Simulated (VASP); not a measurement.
Set up this calculation in VASP 6.6.1, as the native input.

* Task: G0W0 quasiparticle levels
* Functional: PBEsol
* Potentials or basis: VASP PAW PBE potentials, release 64 (B_GW, N_GW)
* Cutoff: 500 eV
* k mesh: 6 × 6 × 2
* Occupations: gaussian, width 0.01 eV
* Spin: no spin polarisation
* Dipole correction: no
* GW scheme: G0W0
* GW iterations: 1
* Cutoff of the response function: 60
* Frequency points: 48
* Empty bands: 30
* Further INCAR settings: ALGO = EVGW0; EDIFF = 1e-08; NBANDS = 38

The system is BN.

```xyz
4
Lattice="2.4913 0.0000 0.0000 -1.2457 2.1576 0.0000 0.0000 0.0000 4.0011" Properties=species:S:1:pos:R:3 pbc="T T T"
B     0.0000    0.0000    0.0000
B     0.0000    0.0000    2.0005
N     0.0000    1.4384    1.0003
N     1.2457    0.7192    3.0008
```

The input as run:

POSCAR

```
BN
1.0
    2.4913353474      0.0000000000      0.0000000000
   -1.2456676737      2.1575597002      0.0000000000
    0.0000000000      0.0000000000      4.0010591824
B N
2 2
Direct
    0.0000000000      0.0000000000      0.0000000000
    0.0000000000      0.0000000000      0.5000000000
    0.3333333333      0.6666666667      0.2500000000
    0.6666666667      0.3333333333      0.7500000000
```

INCAR.step1

```
SYSTEM = BN
ALGO = Normal ; EDIFF = 1E-8
ENCUT = 500 ; GGA = PS
ISMEAR = 0 ; LASPH = .TRUE.
LCHARG = .FALSE. ; LREAL = .FALSE.
LWAVE = .TRUE. ; NELM = 80
PREC = Accurate ; SIGMA = 0.01
```

INCAR.step2

```
SYSTEM = BN
ALGO = Exact ; EDIFF = 1E-8
ENCUT = 500 ; GGA = PS
ISMEAR = 0 ; ISTART = 1
LASPH = .TRUE. ; LCHARG = .FALSE.
LOPTICS = .TRUE. ; LREAL = .FALSE.
LWAVE = .TRUE. ; NBANDS = 38
NELM = 1 ; PREC = Accurate
SIGMA = 0.01
```

INCAR.step3

```
SYSTEM = BN
ALGO = EVGW0 ; EDIFF = 1E-8
ENCUT = 500 ; ENCUTGW = 60
GGA = PS ; ISMEAR = 0
ISTART = 1 ; LASPH = .TRUE.
LCHARG = .FALSE. ; LREAL = .FALSE.
LWAVE = .FALSE. ; NBANDS = 38
NBANDSGW = 16 ; NELMGW = 1
NOMEGA = 48 ; PREC = Accurate
PRECFOCK = Fast ; SIGMA = 0.01
```

KPOINTS

```
k-points
0
G
  6 6 2
  0 0 0
```

Potentials or basis: VASP PAW PBE potentials, release 64 (B_GW, N_GW).

Launch:

```bash
$ cat potpaw_PBE.64/B_GW/POTCAR potpaw_PBE.64/N_GW/POTCAR > POTCAR
$ cp INCAR.step1 INCAR
$ mpirun -np 1 vasp_std > vasp.out
$ cp INCAR.step2 INCAR
$ mpirun -np 1 vasp_std > vasp.out
$ cp INCAR.step3 INCAR
$ mpirun -np 1 vasp_std > vasp.out
```

Results of the run:

The band gap on the k mesh, mean-field level is 1.55 eV, indirect (least direct gap 5.52 eV). The quasiparticle gap is 1.97 eV and the least direct quasiparticle gap is 6.43 eV.

Caveat: the k points lie up to 0.79 Å⁻¹ apart; bands, screening cutoff and mesh are small and nothing is extrapolated, so the quasiparticle values aren't converged.

Wall time 84 s on 1 thread of Intel Xeon 8259CL (shared host), peak memory 0.22 GiB.
